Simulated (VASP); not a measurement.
**Mg24O23 (a cell with a defect): single point with PBE**

The system is Mg24O23 (a cell with a defect).

```
CELL_PARAMETERS angstrom
-4.96168 2.86463 -4.98288
4.96168 -2.86463 -4.98288
-4.96168 -8.59388 4.98288
ATOMIC_POSITIONS crystal
Mg 0.00046 0.83387 0.83335
Mg 0.49773 0.33099 0.83335
Mg 0.16528 0.49885 0.66667
Mg 0.66555 0.99836 0.66645
Mg 0.33237 0.16582 0.49981
Mg 0.83131 0.66508 0.50003
Mg 0.49847 0.83194 0.33331
Mg 0.99848 0.33190 0.33329
Mg 0.66587 0.49932 0.16683
Mg 0.16455 0.99826 0.16661
Mg 0.83231 0.16513 0.00015
Mg 0.33197 0.66539 0.99991
Mg 0.58463 0.74779 0.83324
Mg 0.08140 0.24988 0.83329
Mg 0.74933 0.41788 0.66849
Mg 0.24867 0.91590 0.66650
Mg 0.91521 0.08191 0.49949
Mg 0.41558 0.58185 0.50052
Mg 0.08228 0.74835 0.33365
Mg 0.58202 0.24813 0.33306
Mg 0.24894 0.41559 0.16708
Mg 0.74836 0.91459 0.16608
Mg 0.41541 0.08257 0.00016
Mg 0.91428 0.58272 0.99819
O 0.29714 0.13166 0.83335
O 0.96466 0.29879 0.66621
O 0.46519 0.79902 0.66705
O 0.13235 0.96569 0.49991
O 0.63183 0.46444 0.50006
O 0.29905 0.63193 0.33384
O 0.79848 0.13139 0.33269
O 0.46567 0.29900 0.16667
O 0.96503 0.79755 0.16661
O 0.63132 0.96511 0.99950
O 0.13168 0.46582 0.00038
O 0.38260 0.54869 0.83325
O 0.88209 0.04861 0.83330
O 0.54900 0.21569 0.66690
O 0.04847 0.71558 0.66666
O 0.71534 0.88199 0.49980
O 0.21495 0.38200 0.50000
O 0.88191 0.54866 0.33360
O 0.38162 0.04844 0.33297
O 0.04871 0.21531 0.16672
O 0.54823 0.71521 0.16655
O 0.21510 0.88208 0.99999
O 0.71537 0.38207 0.99967
```

* Program: VASP 6.6.1
* Task: single point
* Functional: PBE
* Potentials or basis: VASP PAW PBE potentials, release 64 (Mg, O)
* Cutoff: 520 eV
* k mesh: 2 × 2 × 2
* Occupations: gaussian, width 0.05 eV
* Spin: collinear spin

```json
{"Pressure": "3.0 GPa", "Largest force": "0.018 eV/Å", "Band gap on the k mesh": "2.02 eV", "Net moment": "0.00 μB per cell", "Valence electrons inside the program's atomic spheres": "Mg 0.42, 0.44, 0.43, 0.41 (each value once); O 5.09"}
```

Forces in eV/Å, atoms in the order of the input:
```
Mg   0.003  0.004 -0.010
Mg   0.007  0.003  0.014
Mg  -0.002 -0.002  0.002
Mg   0.003 -0.003  0.005
Mg   0.003 -0.001  0.003
Mg   0.000  0.000  0.008
Mg   0.002  0.006  0.001
Mg   0.001  0.002  0.002
Mg   0.003  0.006  0.008
Mg   0.001  0.002  0.010
Mg   0.010  0.001  0.003
Mg   0.004  0.004  0.003
Mg   0.000 -0.003  0.006
Mg   0.008 -0.005  0.005
Mg   0.004  0.002  0.001
Mg  -0.004 -0.003  0.007
Mg   0.000 -0.002  0.003
Mg  -0.003 -0.004  0.000
Mg   0.002  0.006  0.002
Mg   0.002  0.003  0.001
Mg   0.003  0.001  0.003
Mg   0.005  0.007  0.004
Mg   0.000  0.006  0.001
Mg   0.006 -0.004  0.006
O   -0.005  0.005 -0.016
O   -0.008  0.003  0.000
O    0.000  0.001 -0.003
O    0.003 -0.010 -0.001
O    0.002 -0.002 -0.001
O    0.002 -0.002 -0.002
O    0.000 -0.006 -0.002
O    0.005 -0.004 -0.006
O    0.005 -0.001 -0.005
O   -0.002 -0.002 -0.010
O   -0.010  0.010 -0.008
O    0.005 -0.005 -0.005
O    0.007 -0.004 -0.002
O   -0.006  0.002 -0.002
O   -0.004  0.009 -0.004
O   -0.004 -0.002 -0.002
O   -0.005 -0.001 -0.002
O   -0.005 -0.004 -0.004
O   -0.008  0.000 -0.001
O   -0.002 -0.003 -0.003
O   -0.001 -0.005 -0.002
O   -0.010 -0.002 -0.004
O   -0.015 -0.002 -0.004
```

Stress tensor (GPa, compression positive):
```
 2.91 -0.01  0.00
-0.01  2.89  0.00
 0.00  0.00  3.23
```

Levels at points of the mesh, in eV from the valence-band top:
Spin up:
```
           k point  band 89  band 90  band 91  band 92  band 93  band 94  band 95  band 96  band 97  band 98
(0.00, 0.00, 0.00)    -2.58    -2.52    -2.44    -2.16    -0.46     2.05     3.11     3.63     3.69     4.19
(0.50, 0.00, 0.00)    -2.52    -2.48    -2.46    -2.45    -0.10     2.47     3.12     3.26     3.76     4.09
(0.00, 0.50, 0.50)    -2.52    -2.48    -2.46    -2.45    -0.10     2.48     3.11     3.27     3.74     4.12
(0.00, 0.50, 0.00)    -2.52    -2.48    -2.46    -2.45    -0.10     2.48     3.11     3.27     3.74     4.12
(0.50, 0.00, 0.50)    -2.52    -2.48    -2.46    -2.45    -0.10     2.47     3.12     3.26     3.76     4.09
(0.50, 0.50, 0.00)    -2.58    -2.57    -2.41    -2.36    -0.01     2.81     3.28     3.42     3.67     4.25
(0.00, 0.00, 0.50)    -2.64    -2.58    -2.30    -2.18    -0.26     2.02     3.02     3.61     3.64     3.94
(0.50, 0.50, 0.50)    -2.49    -2.45    -2.43    -2.43     0.00     2.97     3.17     3.30     3.88     3.95
```
Spin down:
```csv
k point,band 89,band 90,band 91,band 92,band 93,band 94,band 95,band 96,band 97,band 98
"(0.00, 0.00, 0.00)",-2.58,-2.52,-2.44,-2.16,-0.46,2.05,3.11,3.63,3.69,4.19
"(0.50, 0.00, 0.00)",-2.52,-2.48,-2.46,-2.45,-0.10,2.47,3.12,3.26,3.76,4.09
"(0.00, 0.50, 0.50)",-2.52,-2.48,-2.46,-2.45,-0.10,2.48,3.11,3.27,3.74,4.12
"(0.00, 0.50, 0.00)",-2.52,-2.48,-2.46,-2.45,-0.10,2.47,3.11,3.27,3.74,4.12
"(0.50, 0.00, 0.50)",-2.52,-2.48,-2.46,-2.45,-0.10,2.47,3.12,3.26,3.76,4.09
"(0.50, 0.50, 0.00)",-2.58,-2.57,-2.41,-2.36,-0.01,2.81,3.28,3.42,3.67,4.25
"(0.00, 0.00, 0.50)",-2.64,-2.58,-2.30,-2.18,-0.26,2.02,3.02,3.61,3.64,3.94
"(0.50, 0.50, 0.50)",-2.49,-2.45,-2.43,-2.43,0.00,2.97,3.17,3.30,3.88,3.95
```

Run time: 4.4 min on 1 × NVIDIA H100 80GB with 1 thread of AMD EPYC 7R13 Processor (Zen 3), with other jobs on the host, peak memory 2 GiB.

Caveat: the k points lie up to 0.45 Å⁻¹ apart.
